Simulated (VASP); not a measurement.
# GeSb2Te4 (Cm) in VASP: single point with PBE

Aim: the single point of GeSb2Te4 with PBE.

All numbers are computed with VASP 6.6.1; they aren't measurements. Logs are shortened: lines on timing, memory, paths and dates and some standing lists are left out, and cuts for length are marked.

### 1 The cell of the first run

Symmetry: Cm, No. 8, monoclinic system. Conventional cell: a = 7.444 Å, b = 4.298 Å, c = 14.612 Å, α = 90.00°, β = 104.76°, γ = 90.00°. Within 3.8 Å of Ge (site symmetry m) lie 6 Te at 2.85 to 3.32 Å. Within 4.0 Å of Sb (site symmetry m) lie 6 Te at 3.01 to 3.22 Å. Sb (site symmetry m) has 6 Te at 3.03 to 3.17 Å within 4.0 Å. Te (site symmetry m) has 3 Ge at 2.85 Å and 2 Te at 3.72 Å within 3.8 Å. Within 4.0 Å of Te (site symmetry m) lie 3 Sb at 3.01 Å and 2 Te at 3.72 Å. Te (site symmetry m) has 6 Sb at 3.17 to 3.22 Å and 12 Te at 4.30 to 4.50 Å within 4.6 Å. Te (site symmetry m) has 3 Sb at 3.03 Å and 3 Ge at 3.32 Å within 4.0 Å.

### 2 Single point, PBE (the part above a cut slid along it)

The input, INCAR:

```
PREC = Accurate
ENCUT = 520
EDIFF = 1E-7
ISMEAR = 0
SIGMA = 0.03
LREAL = F
LASPH = T
NELM = 80
ALGO = Normal
ISIF = 2
LWAVE = F
LCHARG = F
GGA = PE
NBANDS = 33
```

The input, KPOINTS:

```
regular mesh
0
Gamma
  9 9 3
```

The input, POSCAR:

```
GeSb2Te4
1.0
   -4.2977010893      0.0000000000      0.0000000000
   -2.1488505447     -3.7219183212      0.0000000000
   -3.2230609319     -1.8608350966     14.1302728042
Ge Sb Te
1 2 4
Direct
    0.3984880224      0.3984880224      0.2073377777
   -0.2168348013     -0.2168348013      0.7713543595
    0.5921658113      0.5921658113      0.4866674886
    0.7816826138      0.7816826138      0.1076086130
   -0.6106847333     -0.6106847333      0.8923956264
    0.1889769448      0.1889769448      0.6263878696
   -0.0127188627     -0.0127188627      0.3630952651
```

Potentials or basis: VASP PAW PBE potentials, release 64 (Ge_d, Sb, Te).

Launch:

```
cat potpaw_PBE.64/Ge_d/POTCAR potpaw_PBE.64/Sb/POTCAR potpaw_PBE.64/Te/POTCAR > POTCAR
mpirun -np 1 vasp_std > vasp.out
```

OUTCAR:

```text
PREC = Accurate
   ENCUT = 520
   EDIFF = 1E-7
   ISMEAR = 0
   LREAL = F
   LASPH = T
   NELM = 80
   ISIF = 2
   GGA = PE

 ion  position               nearest neighbor table
   1  0.398  0.398  0.207-   4 2.85   4 2.85   4 2.85
   2  0.783  0.783  0.771-   5 3.01   5 3.01   5 3.01   6 3.22   6 3.22   6 3.22
   3  0.592  0.592  0.487-   7 3.03   7 3.03   7 3.03   6 3.17   6 3.17   6 3.17
   4  0.782  0.782  0.108-   1 2.85   1 2.85   1 2.85
   5  0.389  0.389  0.892-   2 3.01   2 3.01   2 3.01
   6  0.189  0.189  0.626-   3 3.17   3 3.17   3 3.17   2 3.22   2 3.22   2 3.22
   7  0.987  0.987  0.363-   3 3.03   3 3.03   3 3.03

  LATTYP: Found a base centered monoclinic cell.
 ALAT       =     7.4438366425
 B/A-ratio  =     0.5773502692
 C/A-ratio  =     1.9629887362
 COS(beta)  =    -0.2546966559

  Lattice vectors:

 A1 = (   4.2977010893,   0.0000000000,   0.0000000000)
 A2 = (   2.1488505447,   3.7219183212,   0.0000000000)
 A3 = (  -3.2230609319,  -1.8608350966,  14.1302728042)

Analysis of symmetry for initial positions (statically):
=====================================================================
 Subroutine PRICEL returns:
 Original cell was already a primitive cell.

 Routine SETGRP: Setting up the symmetry group for a
 base centered monoclinic supercell.

 Subroutine GETGRP returns: Found  2 space group operations
 (whereof  2 operations were pure point group operations)
 out of a pool of  4 trial point group operations.

The static configuration has the point symmetry C_1h.

Analysis of symmetry for dynamics (positions and initial velocities):
=====================================================================
 Subroutine PRICEL returns:
 Original cell was already a primitive cell.

 Routine SETGRP: Setting up the symmetry group for a
 base centered monoclinic supercell.

 Subroutine GETGRP returns: Found  2 space group operations
 (whereof  2 operations were pure point group operations)
 out of a pool of  4 trial point group operations.

The dynamic configuration has the point symmetry C_1h.

 Subroutine INISYM returns: Found  2 space group operations
 (whereof  2 operations are pure point group operations),
 and found     1 'primitive' translations

----------------------------------------------------------------------------------------

                                     Primitive cell

  volume of cell :     226.0235

  direct lattice vectors                    reciprocal lattice vectors
    -4.297701089  0.000000000  0.000000000    -0.232682539  0.134339326 -0.035382662
    -2.148850545 -3.721918321  0.000000000     0.000000000 -0.268678653 -0.035382662
    -3.223060932 -1.860835097 14.130272804     0.000000000  0.000000000  0.070770042

  length of vectors
     4.297701089  4.297701089 14.612167483     0.270998434  0.270998434  0.070770042

  position of ions in fractional coordinates (direct lattice)
     0.398488022  0.398488022  0.207337778
     0.783165199  0.783165199  0.771354360
     0.592165811  0.592165811  0.486667489
     0.781682614  0.781682614  0.107608613
     0.389315267  0.389315267  0.892395626
     0.188976945  0.188976945  0.626387870
     0.987281137  0.987281137  0.363095265

  ion indices of the primitive-cell ions
   primitive index   ion index
                 1           1
                 2           2
                 3           3
                 4           4
                 5           5
                 6           6
                 7           7

----------------------------------------------------------------------------------------

 KPOINTS: regular mesh

Automatic generation of k-mesh.
 Grid dimensions read from file:
 generate k-points for:    9    9    3

 Generating k-lattice:

  Cartesian coordinates                     Fractional coordinates (reciprocal lattice)
    -0.025853615  0.014926592 -0.003931407     0.111111111  0.000000000  0.000000000
     0.000000000 -0.029853184 -0.003931407     0.000000000  0.111111111  0.000000000
     0.000000000  0.000000000  0.023590014     0.000000000  0.000000000  0.333333333

  Length of vectors
     0.030110937  0.030110937  0.023590014

  Shift w.r.t. Gamma in fractional coordinates (k-lattice)
     0.000000000  0.000000000  0.000000000

 Subroutine IBZKPT returns following result:
 ===========================================

 Found     70 irreducible k-points:

 Following reciprocal coordinates:
            Coordinates               Weight
  0.000000  0.000000  0.000000      1.000000
  0.111111  0.000000  0.000000      4.000000
  0.222222  0.000000  0.000000      4.000000
  0.333333  0.000000  0.000000      4.000000
  0.444444  0.000000  0.000000      4.000000
  0.111111  0.111111  0.000000      2.000000
[... 16 lines left out ...]
 -0.333333  0.333333 -0.000000      2.000000
  0.444444  0.444444  0.000000      2.000000
 [... further k-points ...]
   k-points           NKPTS =     70   k-points in BZ     NKDIM =     70   number of bands    NBANDS=     33
   number of dos      NEDOS =    301   number of ions     NIONS =      7
   total plane-waves  NPLWV = 114688
   dimension x,y,z NGX =    32 NGY =   32 NGZ =  112
   dimension x,y,z NGXF=    64 NGYF=   64 NGZF=  224
   ions per type =               1   2   4
   NGX,Y,Z   is equivalent  to a cutoff of  12.38, 12.38, 12.74 a.u.
   NGXF,Y,Z  is equivalent  to a cutoff of  24.76, 24.76, 25.48 a.u.
 SYSTEM =  unknown system
   PREC   = accura    normal or accurate (medium, high low for compatibility)
   ISTART =      0    job   : 0-new  1-cont  2-samecut
   ICHARG =      2    charge: 1-file 2-atom 10-const
   ISPIN  =      1    spin polarized calculation?
   LNONCOLLINEAR =      F non collinear calculations
   LSORBIT =      F    spin-orbit coupling
   LASPH  =      T    aspherical Exc in radial PAW
   ENCUT  =  520.0 eV  38.22 Ry    6.18 a.u.   7.99  7.99 27.17*2*pi/ulx,y,z
   NELM   =     80;   NELMIN=  2; NELMDL= -5     # of ELM steps
   EDIFF  = 0.1E-06   stopping-criterion for ELM
   LREAL  =      F    real-space projection
   EDIFFG = 0.1E-05   stopping-criterion for IOM
   NSW    =      0    number of steps for IOM
   IBRION =     -1    ionic relax: 0-MD 1-quasi-New 2-CG
   NFREE  =      0    steps in history (QN), initial steepest desc. (CG)
   ISIF   =      2    stress and relaxation
   ISYM   =      2    0-nonsym 1-usesym 2-fastsym
   POTIM  = 0.5000    time-step for ionic-motion
   TEBEG  =    0.0;   TEEND  =   0.0 temperature during run
   PSTRESS=    0.0 pullay stress
   NELECT =      48.0000    total number of electrons
   NUPDOWN=      -1.0000    fix difference up-down
   EMIN   =  10.00;   EMAX   =-10.00  energy-range for DOS
   EFERMI =   0.00;   METHOD = LEGACY
   ISMEAR =     0;   SIGMA  =   0.03  broadening in eV -4-tet -1-fermi 0-gaus
   EFERMI_NEDOS =   21; number of points for ismear=-14 and -15
   IALGO  =     38    algorithm
   IMIX   =      4    mixing-type and parameters
     AMIX     =   0.40;   BMIX     =  1.00
     AMIX_MAG =   1.60;   BMIX_MAG =  1.00
  volume/ion in A,a.u.               =      32.29       217.90
  Fermi-wavevector in a.u.,A,eV,Ry     =   0.976721  1.845736 12.979750  0.953985
  Thomas-Fermi vector in A             =   2.107363
   LORBIT       =      0    0 simple, 1 ext, 2 COOP (PROOUT), +10 PAW based schemes
   GGA     = PE    functional components
   LHFCALC =     F    Hartree Fock is set to
   AEXX    =    0.0000 exact exchange contribution
   IVDW    =     0    specifies the selected vdW correction
   LEPSILON=     F    determine dielectric tensor
   LRPA    =     F    only Hartree local field effects (RPA)
 non-spin polarized calculation
 Gauss-broadening in eV      SIGMA  =   0.03
  energy-cutoff  :      520.00
  volume of cell :      226.02
 maximum number of plane-waves:      6117
   NGX = 15   NGY = 15   NGZ = 55

 number of electron      47.9999992 magnetization

 Free energy of the ion-electron system (eV)
  ---------------------------------------------------
  ext. energy  EPLUGINS =         0.00000000
  ---------------------------------------------------
  free energy    TOTEN  =       -26.07489841 eV

  energy without entropy =      -26.07489841  energy(sigma->0) =      -26.07489841

 E-fermi :   5.9992     XC(G=0):  -9.1616

 val. band max:        5.8750983092   @ k =   0.1111   0.1111   0.3333
 cond. band min:       6.2060620776   @ k =   0.4444   0.0000   0.0000
 fundamental gap:      0.3309637684
 Fermi energy:         5.9991730525

 k-point     1 :       0.0000    0.0000    0.0000
  band No.  band energies     occupation
      1     -18.8527      2.00000
      2     -18.8501      2.00000
      3     -18.8419      2.00000
      4     -18.8417      2.00000
      5     -18.8383      2.00000
      6      -7.2274      2.00000
[... 25 lines left out ...]
     32       8.1044      0.00000
     33       8.1804      0.00000

 k-point     2 :       0.1111    0.0000    0.0000
  band No.  band energies     occupation
      1     -18.8526      2.00000
      2     -18.8502      2.00000
      3     -18.8421      2.00000
      4     -18.8417      2.00000
      5     -18.8382      2.00000
      6      -7.1179      2.00000
[... 25 lines left out ...]
     32       8.3399      0.00000
     33       8.5718      0.00000
[... 754 lines left out ...]
     32      10.0777      0.00000
     33      10.1853      0.00000

 k-point    24 :       0.4444    0.4444    0.0000
  band No.  band energies     occupation
      1     -18.8545      2.00000
      2     -18.8479      2.00000
      3     -18.8421      2.00000
      4     -18.8421      2.00000
      5     -18.8374      2.00000
      6      -5.7174      2.00000
[... 25 lines left out ...]
     32       9.1909      0.00000
     33       9.3931      0.00000

 [... further k-points ...]

------------------------ aborting loop because EDIFF is reached ----------------------------------------

  FORCE on cell =-STRESS in cart. coord.  units (eV):
  Direction    XX          YY          ZZ          XY          YZ          ZX
  --------------------------------------------------------------------------------------
  -------------------------------------------------------------------------------------
  Total       -0.1353040      0.1214605      0.5794657     -0.2223645     -0.0986880     -0.1709327
  in kB       -0.9591080      0.8609777      4.1075677     -1.5762405     -0.6995545     -1.2116638
  external PRESSURE =       1.3364791 kB  Pullay stress =       0.0000000 kB

 VOLUME and BASIS-vectors are now :
 -----------------------------------------------------------------------------
  energy-cutoff  :      520.00
  volume of cell :      226.02
      direct lattice vectors                 reciprocal lattice vectors
    -4.297701089  0.000000000  0.000000000    -0.232682539  0.134339326 -0.035382662
    -2.148850545 -3.721918321  0.000000000     0.000000000 -0.268678653 -0.035382662
    -3.223060932 -1.860835097 14.130272804     0.000000000  0.000000000  0.070770042

 POSITION                                       TOTAL-FORCE (eV/Angst)
 -----------------------------------------------------------------------------------
     -3.23714     -1.86896      2.92974         0.018269      0.010547      0.067370
     -7.53484     -4.35024     10.89945        -0.072887     -0.042081     -0.094187
     -5.38599     -3.10960      6.87674        -0.020994     -0.012121      0.015832
     -5.38599     -3.10960      1.52054        -0.033948     -0.019600      0.073507
     -5.38599     -3.10960     12.60979         0.058240      0.033625     -0.054647
     -3.23714     -1.86896      8.85103         0.037118      0.021430      0.014888
     -7.53484     -4.35024      5.13064         0.014202      0.008200     -0.022764
 -----------------------------------------------------------------------------------
    total drift:                                0.000205      0.000118      0.000066

  FREE ENERGIE OF THE ION-ELECTRON SYSTEM (eV)
  ---------------------------------------------------
  free  energy   TOTEN  =       -26.0748984126 eV

  energy  without entropy=      -26.0748984126  energy(sigma->0) =      -26.07489841
```

Wall time 11 min (1 thread of Intel Xeon 8481C, shared host); peak memory 0.66 GiB.

Results:

- Free energy: -26.0749 eV
- Pressure: 0.1 GPa
- Largest force: 0.126 eV/Å
- Band gap on the k mesh: 0.33 eV (least direct gap 0.45 eV)

Forces on the atoms (eV/Å):
```
Ge   0.018  0.011  0.067
Sb  -0.073 -0.042 -0.094
Sb  -0.021 -0.012  0.016
Te  -0.034 -0.020  0.074
Te   0.058  0.034 -0.055
Te   0.037  0.021  0.015
Te   0.014  0.008 -0.023
```

Caveat: the cell differs from its parent crystal (the part above a cut slid along it); spin-orbit coupling is left out, which moves the levels of the heavy elements; this functional lacks dispersion, which binds layers or chains, so the pressure and a relaxed spacing across them are unreliable. A k mesh can miss the band edges.
